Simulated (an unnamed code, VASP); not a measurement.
# Two plane-wave programs on CsCl

Contents of INCAR:

```
  PREC = Accurate
  ENCUT = 500
  EDIFF = 1E-6
  ISMEAR = 0
  SIGMA = 0.05
  LREAL = F
  LASPH = T
  NELM = 120
  ALGO = Normal
  ISIF = 2
  LWAVE = F
  LCHARG = F
  GGA = PS
  NBANDS = 15
  GGA_COMPAT = F
```

The input KPOINTS:

```
Automatic mesh
0
Gamma
  6 6 6
```

File POSCAR:

```
CsCl
1.0
    0.0000000000      3.5100000000      3.7908000000
    3.5100000000      0.0000000000      3.7908000000
    3.5100000000      3.5100000000      0.0000000000
Cs Cl
1 1
Direct
    0.0000000000      0.0000000000      0.0000000000
    0.5000000000      0.5000000000      0.5000000000
```

Input for the unnamed code:

```yaml
crystal:
  lattice:
    - [0.0, 3.51, 3.7908]
    - [3.51, 0.0, 3.7908]
    - [3.51, 3.51, 0.0]
  atoms:
    - { symbol: Cs, position: [0.0, 0.0, 0.0] }
    - { symbol: Cl, position: [0.5, 0.5, 0.5] }
basis:
  ecutwfc: 420
kpoints:
  mp_grid: { grid: [6, 6, 6] }
hamiltonian:
  xc: pbesol
scf:
  occupations: { method: gaussian, width: 0.05 }
output:
  forces: true
  stress: true
  eigenvalues: true
```

Change from the starting cell: strain +0.000 along x and y, +0.080 along z, atoms carried along.

Alike in both runs: task single point; functional PBEsol; k mesh 6 × 6 × 6; occupations gaussian, width 0.05 eV; no spin polarisation.

|  | VASP | unnamed code |
| --- | --- | --- |
| version | VASP 6.6.1 | unnamed code |
| potentials or method | VASP PAW PBE potentials, release 64 (Cs_sv, Cl), cutoff 500 eV | scalar-relativistic, plane waves, PAW |
| valence electrons in the cell | 16 | 16 |

The unnamed code gave:

| Item | Value |
| --- | --- |
| gap on the k mesh at the Fermi level (eV) | 4.54 |
| least direct gap on the mesh (eV) | 4.55 |
| pressure (GPa) | -1.2 |
| traceless stress, the component that is largest in VASP (GPa) | -0.47 |

Q: What did VASP give for the same quantities?

A: gap on the k mesh at the Fermi level (eV): 4.53; least direct gap on the mesh (eV): 4.54; pressure (GPa): -1.2; traceless stress, the component that is largest in VASP (GPa): -0.49.

VASP's potentials were made for PBE, not for PBEsol. With one functional, cell and mesh, what is left measures potentials, basis and numerics.

Neither program's run includes spin-orbit coupling.
